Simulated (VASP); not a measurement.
A run of VASP 6.6.1 is set up as follows.

Contents of INCAR:

```
PREC = Accurate ; ENCUT = 600
EDIFF = 1E-6 ; ISMEAR = 0
SIGMA = 0.1 ; LREAL = False
LASPH = True ; NELM = 80
ALGO = Fast ; ISIF = 3
LWAVE = False ; LCHARG = False
GGA = PE ; IBRION = 2
NSW = 100 ; EDIFFG = -0.01
```

The input KPOINTS:

```
Automatic mesh
0
Gamma
  16 16 16
```

File POSCAR:

```
NaZr
1.0
    3.6628966707      0.0000000000      0.0000000000
    0.0000000000      3.6628966707      0.0000000000
    0.0000000000      0.0000000000      3.6628966707
Na Zr
1 1
Direct
    0.5000000000      0.5000000000      0.5000000000
    0.0000000000      0.0000000000      0.0000000000
```

Potentials or basis: VASP PAW PBE potentials, release 64 (Na_pv, Zr_sv).

Command:

```console
$ cat potpaw_PBE.64/Na_pv/POTCAR potpaw_PBE.64/Zr_sv/POTCAR > POTCAR
$ mpirun -np 1 vasp_std > vasp.out
```

Problem. Predict the band gap on the k mesh.

Solution. Zero (an odd number of electrons rules out a gap without spin polarisation).

Problem. Estimate the relaxed cell.

Solution. a = 3.655 Å, b = 3.655 Å, c = 3.655 Å, α = 90.00°, β = 90.00°, γ = 90.00°.

Problem. Estimate the space group after relaxing (to 0.1 Å).

Solution. Pm-3m (No. 221).

Problem. Estimate the relaxed volume.

Solution. 24.42 Å³/atom.

Step by step:
```csv
step,energy change (eV),largest force (eV/Å),pressure (GPa),volume (Å³)
1,0.0000,0.0000,-0.29,49.14
2,-0.0003,0.0000,-0.02,48.83
```

The PBE cell relaxation behind this (2 atoms in its input) took 5 min (wall time) on one MPI rank of Intel Xeon Platinum 8259CL (Skylake/Cascade Lake). The host was shared, so the time is rough.
